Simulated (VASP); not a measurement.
# TiO2 in VASP: a series of runs

TiO2 is run at these levels: PBE; tasks: single point.

Everything below comes from runs of VASP 6.6.1. Logs are shortened: lines on timing, memory, paths and dates and some standing lists are left out, and cuts for length are marked.

## 1. The cell of the first run

The cell holds a wire or tube with vacuum around it, 15 atoms: a = 15.000 Å, b = 11.200 Å, c = 5.178 Å, α = 90.00°, β = 90.00°, γ = 90.00°.

## 2. Single point, PBE

Contents of INCAR:

```
PREC = Accurate ; ENCUT = 520
EDIFF = 1E-6 ; ISMEAR = 0
SIGMA = 0.05 ; LREAL = False
LASPH = True ; NELM = 120
ALGO = Normal ; ISIF = 2
LWAVE = False ; LCHARG = False
GGA = PE ; NBANDS = 73
GGA_COMPAT = False
```

Contents of KPOINTS:

```
regular mesh
0
Gamma
  1 1 7
```

Contents of POSCAR:

```
TiO2
1.0
   15.0000000000      0.0000000000      0.0000000000
    0.0000000000     11.2000000000      0.0000000000
    0.0000000000      0.0000000000      5.1779611124
Ti O
5 10
Direct
    0.6992998161      0.5000000000      0.3333333333
    0.5000000000      0.5000000000      0.3333333333
    0.5996499081      0.5000000000      0.8333333333
    0.3007001839      0.5000000000      0.3333333333
    0.4003500919      0.5000000000      0.8333333333
    0.5996499081      0.5861354248      0.1666666667
    0.6992998161      0.5861354248      0.6666666667
    0.4003500919      0.5861354248      0.1666666667
    0.5000000000      0.5861354248      0.6666666667
    0.3007001839      0.5861354248      0.6666666667
    0.6992998161      0.4138645752      0.0000000000
    0.5000000000      0.4138645752      0.0000000000
    0.5996499081      0.4138645752      0.5000000000
    0.3007001839      0.4138645752      0.0000000000
    0.4003500919      0.4138645752      0.5000000000
```

Potentials or basis: VASP PAW PBE potentials, release 64 (Ti_sv, O).

Started as:

```bash
$ cat potpaw_PBE.64/Ti_sv/POTCAR potpaw_PBE.64/O/POTCAR > POTCAR
$ mpirun -np 1 vasp_std > vasp.out
```

OUTCAR:

```text
PREC = Accurate
   ENCUT = 520
   EDIFF = 1E-6
   ISMEAR = 0
   LREAL = False
   LASPH = True
   NELM = 120
   ISIF = 2
   GGA = PE

 ion  position               nearest neighbor table
   1  0.699  0.500  0.333-   6 1.98  13 1.98  11 1.98   7 1.98
   2  0.500  0.500  0.333-  12 1.98   8 1.98   6 1.98   9 1.98  13 1.98  15 1.98
   3  0.600  0.500  0.833-   7 1.98  11 1.98  13 1.98   9 1.98   6 1.98  12 1.98
   4  0.301  0.500  0.333-   8 1.98  15 1.98  14 1.98  10 1.98
   5  0.400  0.500  0.833-  10 1.98  14 1.98  15 1.98   9 1.98   8 1.98  12 1.98
   6  0.600  0.586  0.167-   1 1.98   2 1.98   3 1.98
   7  0.699  0.586  0.667-   3 1.98   1 1.98
   8  0.400  0.586  0.167-   4 1.98   2 1.98   5 1.98
   9  0.500  0.586  0.667-   3 1.98   5 1.98   2 1.98
  10  0.301  0.586  0.667-   5 1.98   4 1.98
  11  0.699  0.414  0.000-   3 1.98   1 1.98
  12  0.500  0.414  0.000-   2 1.98   3 1.98   5 1.98
  13  0.600  0.414  0.500-   1 1.98   3 1.98   2 1.98
  14  0.301  0.414  0.000-   5 1.98   4 1.98
  15  0.400  0.414  0.500-   4 1.98   5 1.98   2 1.98

  LATTYP: Found a simple orthorhombic cell.
 ALAT       =     5.1779611124
 B/A-ratio  =     2.1630135408
 C/A-ratio  =     2.8968931350

  Lattice vectors:

 A1 = (   0.0000000000,   0.0000000000,  -5.1779611124)
 A2 = (   0.0000000000,  11.2000000000,   0.0000000000)
 A3 = (  15.0000000000,   0.0000000000,   0.0000000000)

Analysis of symmetry for initial positions (statically):
=====================================================================
 Subroutine PRICEL returns:
 Original cell was already a primitive cell.

 Routine SETGRP: Setting up the symmetry group for a
 simple orthorhombic supercell.

 Subroutine GETGRP returns: Found  4 space group operations
 (whereof  2 operations were pure point group operations)
 out of a pool of  8 trial point group operations.

The static configuration has the point symmetry C_1h.
 The point group associated with its full space group is C_2h.

Analysis of symmetry for dynamics (positions and initial velocities):
=====================================================================
 Subroutine PRICEL returns:
 Original cell was already a primitive cell.

 Routine SETGRP: Setting up the symmetry group for a
 simple orthorhombic supercell.

 Subroutine GETGRP returns: Found  4 space group operations
 (whereof  2 operations were pure point group operations)
 out of a pool of  8 trial point group operations.

The dynamic configuration has the point symmetry C_1h.
 The point group associated with its full space group is C_2h.

 Subroutine INISYM returns: Found  4 space group operations
 (whereof  2 operations are pure point group operations),
 and found     1 'primitive' translations

----------------------------------------------------------------------------------------

                                     Primitive cell

  volume of cell :     869.8975

  direct lattice vectors                    reciprocal lattice vectors
    15.000000000  0.000000000  0.000000000     0.066666667  0.000000000  0.000000000
     0.000000000 11.200000000  0.000000000     0.000000000  0.089285714  0.000000000
     0.000000000  0.000000000  5.177961112     0.000000000  0.000000000  0.193126209

  length of vectors
    15.000000000 11.200000000  5.177961112     0.066666667  0.089285714  0.193126209

  position of ions in fractional coordinates (direct lattice)
     0.699299816  0.500000000  0.333333333
     0.500000000  0.500000000  0.333333333
     0.599649908  0.500000000  0.833333333
     0.300700184  0.500000000  0.333333333
     0.400350092  0.500000000  0.833333333
     0.599649908  0.586135425  0.166666667
     0.699299816  0.586135425  0.666666667
     0.400350092  0.586135425  0.166666667
     0.500000000  0.586135425  0.666666667
     0.300700184  0.586135425  0.666666667
     0.699299816  0.413864575  0.000000000
     0.500000000  0.413864575  0.000000000
     0.599649908  0.413864575  0.500000000
     0.300700184  0.413864575  0.000000000
     0.400350092  0.413864575  0.500000000

  ion indices of the primitive-cell ions
   primitive index   ion index
                 1           1
                 2           2
                 3           3
                 4           4
                 5           5
                 6           6
                 7           7
                 8           8
                 9           9
                10          10
                11          11
                12          12
                13          13
                14          14
                15          15

----------------------------------------------------------------------------------------

 KPOINTS: regular mesh

Automatic generation of k-mesh.
 Grid dimensions read from file:
 generate k-points for:    1    1    7

 Generating k-lattice:

  Cartesian coordinates                     Fractional coordinates (reciprocal lattice)
     0.066666667  0.000000000  0.000000000     1.000000000  0.000000000  0.000000000
     0.000000000  0.089285714  0.000000000     0.000000000  1.000000000  0.000000000
     0.000000000  0.000000000  0.027589458     0.000000000  0.000000000  0.142857143

  Length of vectors
     0.066666667  0.089285714  0.027589458

  Shift w.r.t. Gamma in fractional coordinates (k-lattice)
     0.000000000  0.000000000  0.000000000

 Subroutine IBZKPT returns following result:
 ===========================================

 Found      4 irreducible k-points:

 Following reciprocal coordinates:
            Coordinates               Weight
  0.000000  0.000000  0.000000      1.000000
  0.000000  0.000000  0.142857      2.000000
  0.000000  0.000000  0.285714      2.000000
  0.000000  0.000000  0.428571      2.000000
   k-points           NKPTS =      4   k-points in BZ     NKDIM =      4   number of bands    NBANDS=     73
   number of dos      NEDOS =    301   number of ions     NIONS =     15
   total plane-waves  NPLWV = 376320
   dimension x,y,z NGX =   112 NGY =   84 NGZ =   40
   dimension x,y,z NGXF=   224 NGYF=  168 NGZF=   80
   ions per type =               5  10
   NGX,Y,Z   is equivalent  to a cutoff of  12.41, 12.47, 12.84 a.u.
   NGXF,Y,Z  is equivalent  to a cutoff of  24.83, 24.94, 25.69 a.u.
 SYSTEM =  unknown system
   PREC   = accura    normal or accurate (medium, high low for compatibility)
   ISTART =      0    job   : 0-new  1-cont  2-samecut
   ICHARG =      2    charge: 1-file 2-atom 10-const
   ISPIN  =      1    spin polarized calculation?
   LNONCOLLINEAR =      F non collinear calculations
   LSORBIT =      F    spin-orbit coupling
   LASPH  =      T    aspherical Exc in radial PAW
   ENCUT  =  520.0 eV  38.22 Ry    6.18 a.u.  27.89 20.82  9.63*2*pi/ulx,y,z
   NELM   =    120;   NELMIN=  2; NELMDL= -5     # of ELM steps
   EDIFF  = 0.1E-05   stopping-criterion for ELM
   LREAL  =      F    real-space projection
   EDIFFG = 0.1E-04   stopping-criterion for IOM
   NSW    =      0    number of steps for IOM
   IBRION =     -1    ionic relax: 0-MD 1-quasi-New 2-CG
   NFREE  =      0    steps in history (QN), initial steepest desc. (CG)
   ISIF   =      2    stress and relaxation
   ISYM   =      2    0-nonsym 1-usesym 2-fastsym
   POTIM  = 0.5000    time-step for ionic-motion
   TEBEG  =    0.0;   TEEND  =   0.0 temperature during run
   PSTRESS=    0.0 pullay stress
   NELECT =     120.0000    total number of electrons
   NUPDOWN=      -1.0000    fix difference up-down
   EMIN   =  10.00;   EMAX   =-10.00  energy-range for DOS
   EFERMI =   0.00;   METHOD = LEGACY
   ISMEAR =     0;   SIGMA  =   0.05  broadening in eV -4-tet -1-fermi 0-gaus
   EFERMI_NEDOS =   21; number of points for ismear=-14 and -15
   IALGO  =     38    algorithm
   IMIX   =      4    mixing-type and parameters
     AMIX     =   0.40;   BMIX     =  1.00
     AMIX_MAG =   1.60;   BMIX_MAG =  1.00
  volume/ion in A,a.u.               =      57.99       391.36
  Fermi-wavevector in a.u.,A,eV,Ry     =   0.845887  1.598495  9.735315  0.715525
  Thomas-Fermi vector in A             =   1.961147
   LORBIT       =      0    0 simple, 1 ext, 2 COOP (PROOUT), +10 PAW based schemes
   GGA     = PE    functional components
   LHFCALC =     F    Hartree Fock is set to
   AEXX    =    0.0000 exact exchange contribution
   IVDW    =     0    specifies the selected vdW correction
   LEPSILON=     F    determine dielectric tensor
   LRPA    =     F    only Hartree local field effects (RPA)
 non-spin polarized calculation
 Gauss-broadening in eV      SIGMA  =   0.05
  energy-cutoff  :      520.00
  volume of cell :      869.90
 maximum number of plane-waves:     23429
 NGX is ok and might be reduce to   112

 number of electron     120.0000036 magnetization

 Free energy of the ion-electron system (eV)
  ---------------------------------------------------
  ext. energy  EPLUGINS =         0.00000000
  ---------------------------------------------------
  free energy    TOTEN  =      -126.68146725 eV

  energy without entropy =     -126.68146725  energy(sigma->0) =     -126.68146725

 E-fermi :  -4.0517     XC(G=0):  -3.0304

 val. band max:       -4.3893032433   @ k =   0.0000   0.0000   0.0000
 cond. band min:      -2.8025138997   @ k =   0.0000   0.0000   0.0000
 fundamental gap:      1.5867893436
 Fermi energy:        -4.0516746182

 k-point     1 :       0.0000    0.0000    0.0000
  band No.  band energies     occupation
      1     -61.7259      2.00000
      2     -61.7243      2.00000
      3     -61.6168      2.00000
      4     -61.1053      2.00000
      5     -61.0884      2.00000
      6     -38.2243      2.00000
[... 64 lines left out ...]
     71      -1.4463      0.00000
     72      -1.3914      0.00000

 k-point     2 :       0.0000    0.0000    0.1429
  band No.  band energies     occupation
      1     -61.7257      2.00000
      2     -61.7242      2.00000
      3     -61.6166      2.00000
      4     -61.1056      2.00000
      5     -61.0885      2.00000
      6     -38.2300      2.00000
[... 64 lines left out ...]
     71      -1.4493      0.00000
     72      -1.3179      0.00000

 k-point     3 :       0.0000    0.0000    0.2857
  band No.  band energies     occupation
      1     -61.7255      2.00000
      2     -61.7240      2.00000
      3     -61.6162      2.00000
      4     -61.1064      2.00000
      5     -61.0887      2.00000
      6     -38.2421      2.00000
[... 64 lines left out ...]
     71      -1.4560      0.00000
     72      -1.2754      0.00000

 k-point     4 :       0.0000    0.0000    0.4286
  band No.  band energies     occupation
      1     -61.7253      2.00000
      2     -61.7239      2.00000
      3     -61.6158      2.00000
      4     -61.1070      2.00000
      5     -61.0888      2.00000
      6     -38.2511      2.00000
[... 64 lines left out ...]
     71      -1.3639      0.00000
     72      -1.2660      0.00000
 [bands above 72 left out]

------------------------ aborting loop because EDIFF is reached ----------------------------------------

  FORCE on cell =-STRESS in cart. coord.  units (eV):
  Direction    XX          YY          ZZ          XY          YZ          ZX
  --------------------------------------------------------------------------------------
  -------------------------------------------------------------------------------------
  Total      -10.5910877     -4.2285200    -15.2374846      0.0000000     -6.0916177      0.0000000
  in kB      -19.5066674     -7.7880889    -28.0644022      0.0000000    -11.2195427      0.0000000
  external PRESSURE =     -18.4530529 kB  Pullay stress =       0.0000000 kB

 VOLUME and BASIS-vectors are now :
 -----------------------------------------------------------------------------
  energy-cutoff  :      520.00
  volume of cell :      869.90
      direct lattice vectors                 reciprocal lattice vectors
    15.000000000  0.000000000  0.000000000     0.066666667  0.000000000  0.000000000
     0.000000000 11.200000000  0.000000000     0.000000000  0.089285714  0.000000000
     0.000000000  0.000000000  5.177961112     0.000000000  0.000000000  0.193126209

 POSITION                                       TOTAL-FORCE (eV/Angst)
 -----------------------------------------------------------------------------------
     10.48950      5.60000      1.72599        -3.885728      0.000000     -0.000000
      7.50000      5.60000      1.72599        -0.000000      0.000000     -0.000000
      8.99475      5.60000      4.31497         2.980336      0.000000     -0.000000
      4.51050      5.60000      1.72599         3.885728      0.000000     -0.000000
      6.00525      5.60000      4.31497        -2.980336      0.000000     -0.000000
      8.99475      6.56472      0.86299         0.999293      0.123397      0.979901
     10.48950      6.56472      3.45197        -0.171239     -1.209266     -2.387433
      6.00525      6.56472      0.86299        -0.999293      0.123397      0.979901
      7.50000      6.56472      3.45197        -0.000000      0.091044     -0.342764
      4.51050      6.56472      3.45197         0.171239     -1.209266     -2.387433
     10.48950      4.63528      0.00000        -0.171239      1.209266      2.387433
      7.50000      4.63528      0.00000        -0.000000     -0.091044      0.342764
      8.99475      4.63528      2.58898         0.999293     -0.123397     -0.979901
      4.51050      4.63528      0.00000         0.171239      1.209266      2.387433
      6.00525      4.63528      2.58898        -0.999293     -0.123397     -0.979901
 -----------------------------------------------------------------------------------
    total drift:                                0.000000     -0.000187      0.000106

  FREE ENERGIE OF THE ION-ELECTRON SYSTEM (eV)
  ---------------------------------------------------
  free  energy   TOTEN  =      -126.6814672489 eV

  energy  without entropy=     -126.6814672489  energy(sigma->0) =     -126.68146725
```

Wall time 26 min (1 thread of Intel Xeon 8259CL, shared host); peak memory 0.84 GiB.

What came out:

- Free energy: -126.6815 eV
- Largest force: 3.886 eV/Å
- Band gap on the k mesh: 1.59 eV

Forces on the atoms (eV/Å):
```
Ti  -3.886  0.000  0.000
Ti   0.000  0.000  0.000
Ti   2.980  0.000  0.000
Ti   3.886  0.000  0.000
Ti  -2.980  0.000  0.000
O    0.999  0.123  0.980
O   -0.171 -1.209 -2.387
O   -0.999  0.123  0.980
O    0.000  0.091 -0.343
O    0.171 -1.209 -2.387
O   -0.171  1.209  2.387
O    0.000 -0.091  0.343
O    0.999 -0.123 -0.980
O    0.171  1.209  2.387
O   -0.999 -0.123 -0.980
```

## 3. Single point, PBE

This run uses another cell than the first one.

Contents of INCAR:

```
SYSTEM = TiO2
PREC = Accurate ; ENCUT = 520
EDIFF = 1E-6 ; ISMEAR = 0
SIGMA = 0.05 ; LREAL = .FALSE.
LASPH = .TRUE. ; NELM = 120
ALGO = Normal ; ISIF = 2
LWAVE = .FALSE. ; LCHARG = .FALSE.
GGA = PE ; NBANDS = 73
GGA_COMPAT = .FALSE.
```

Contents of KPOINTS:

```
Automatic mesh
0
G
  1 1 7
  0 0 0
```

Contents of POSCAR:

```
TiO2
1.0
   15.0000000000      0.0000000000      0.0000000000
    0.0000000000     11.2000000000      0.0000000000
    0.0000000000      0.0000000000      5.2042597071
Ti O
5 10
Direct
    0.6850363186      0.5000000000      0.3333333333
    0.5000000000      0.5000000000      0.3333333333
    0.6113035539      0.5000000000      0.8333333333
    0.3149636814      0.5000000000      0.3333333333
    0.3886964461      0.5000000000      0.8333333333
    0.6008225633      0.5920602958      0.1734634787
    0.6999757006      0.5784041446      0.6419663397
    0.3991774367      0.5920602958      0.1734634787
    0.5000000000      0.5798674592      0.6596745619
    0.3000242994      0.5784041446      0.6419663397
    0.6999757006      0.4215958554      0.0247003269
    0.5000000000      0.4201325408      0.0069921047
    0.6008225633      0.4079397042      0.4932031880
    0.3000242994      0.4215958554      0.0247003269
    0.3991774367      0.4079397042      0.4932031880
```

Potentials or basis: VASP PAW PBE potentials, release 64 (Ti_sv, O).

Started as:

```bash
$ cat potpaw_PBE.64/Ti_sv/POTCAR potpaw_PBE.64/O/POTCAR > POTCAR
$ mpirun -np 1 vasp_std > vasp.out
```

It took 23 min on 1 thread of Intel Xeon 8259CL, shared host; peak memory 0.86 GiB.

The run converged. Its results:

| Property | Result |
| --- | --- |
| Free energy | -128.9985 eV |
| Largest force | 0.126 eV/Å |
| Band gap on the k mesh | 2.39 eV |

Forces in eV/Å, atoms in the order of the input:
```
Ti   0.126  0.000  0.000
Ti   0.000  0.000  0.000
Ti  -0.062  0.000  0.000
Ti  -0.126  0.000  0.000
Ti   0.062  0.000  0.000
O   -0.036  0.085 -0.023
O    0.067  0.076  0.028
O    0.036  0.085 -0.023
O    0.000  0.036  0.032
O   -0.067  0.076  0.028
O    0.067 -0.076 -0.028
O    0.000 -0.036 -0.032
O   -0.036 -0.085  0.023
O   -0.067 -0.076 -0.028
O    0.036 -0.085  0.023
```

Levels at points of the mesh, in eV from the valence-band top:
| k point | band 58 | band 59 | band 60 | band 61 | band 62 | band 63 |
| --- | --- | --- | --- | --- | --- | --- |
| (0.00, 0.00, 0.00) | -0.18 | -0.10 | 0.00 | 2.39 | 2.76 | 2.80 |
